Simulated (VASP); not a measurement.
Input of a VASP 6.6.1 run:

Contents of INCAR:

```
SYSTEM = Zn8S7
ALGO = Normal
EDIFF = 1E-6
EDIFFG = -0.025
ENCUT = 520
GGA = PE
IBRION = 2
ISIF = 2
ISMEAR = 0
ISPIN = 2
KPAR = 4
LASPH = .TRUE.
LCHARG = .FALSE.
LORBIT = 11
LREAL = Auto
LWAVE = .FALSE.
MAGMOM = 0.25 0 0 0 0.25 0.25 0 0.25 0 0 0 0 0 0 0
NELECT = 137.0
NELM = 150
NSW = 65
PREC = Accurate
SIGMA = 0.01
```

File KPOINTS:

```
Automatic mesh
0
Gamma
  4 3 3
  0.5 0 0
```

Contents of POSCAR:

```
Zn8S7
1.0
    0.0000000000      0.0000000000     -6.3046430652
   -3.8440669361     -6.6581192410      0.0000000000
   -3.8440669360      6.6581192410      0.0000000000
Zn S
8 7
Direct
    0.9116283971      0.3333333333      0.1666666667
    1.0127824673      0.3295717953      0.6647858976
    1.0127824673      0.8352141024      0.1704282047
    1.0127824673      0.8352141024      0.6647858976
    0.5058047986      0.1735402295      0.8470804590
    0.5058047986      0.1735402295      0.3264597705
    0.5061835053      0.6666666667      0.8333333333
    0.5058047986      0.6529195410      0.3264597705
    0.6317123934      0.3321891048      0.6660945524
    0.6317123934      0.8339054476      0.1678108952
    0.6317123934      0.8339054476      0.6660945524
    0.1246366128      0.1739400129      0.8478800258
    0.1246366128      0.1739400129      0.3260599871
    0.1321126074      0.6666666667      0.8333333333
    0.1246366128      0.6521199742      0.3260599871
```

Potentials or basis: VASP PAW PBE potentials, release 64 (Zn, S).

Run with:

```console
$ cat potpaw_PBE.64/Zn/POTCAR potpaw_PBE.64/S/POTCAR > POTCAR
$ mpirun -np 4 vasp_std > vasp.out
```

What does it give for the energy gained by relaxing?

63.1 meV/atom.

Estimate the site moments.

Zn +0.01, +0.00, +0.04 (each value once); S +0.01, +0.00 (each value once) μB.

Predict the net moment.

0.56 μB per cell.

Final structure:
```
CELL_PARAMETERS angstrom
0.00000 0.00000 -6.30464
-3.84407 -6.65812 0.00000
-3.84407 6.65812 0.00000
ATOMIC_POSITIONS crystal
Zn 0.08915 0.33333 0.16667
Zn 0.99356 0.34001 0.67000
Zn 0.99356 0.83000 0.15999
Zn 0.99356 0.83000 0.67000
Zn 0.48994 0.15575 0.81149
Zn 0.48994 0.15575 0.34425
Zn 0.48883 0.66667 0.83333
Zn 0.48994 0.68851 0.34425
S 0.62233 0.33755 0.66877
S 0.62233 0.83123 0.16245
S 0.62233 0.83123 0.66877
S 0.11974 0.16335 0.82669
S 0.11974 0.16335 0.33665
S 0.12006 0.66667 0.83333
S 0.11974 0.67331 0.33665
```

Caveat: the cell carries a net charge on a neutralising background, which shifts energy and pressure; the cell differs from its parent crystal (atoms taken out).

The PBE relaxation behind this (15 atoms in its input) took 36 min on 4 MPI ranks of Intel Xeon 6975P-C (Granite Rapids). The host was shared, so the time is rough.
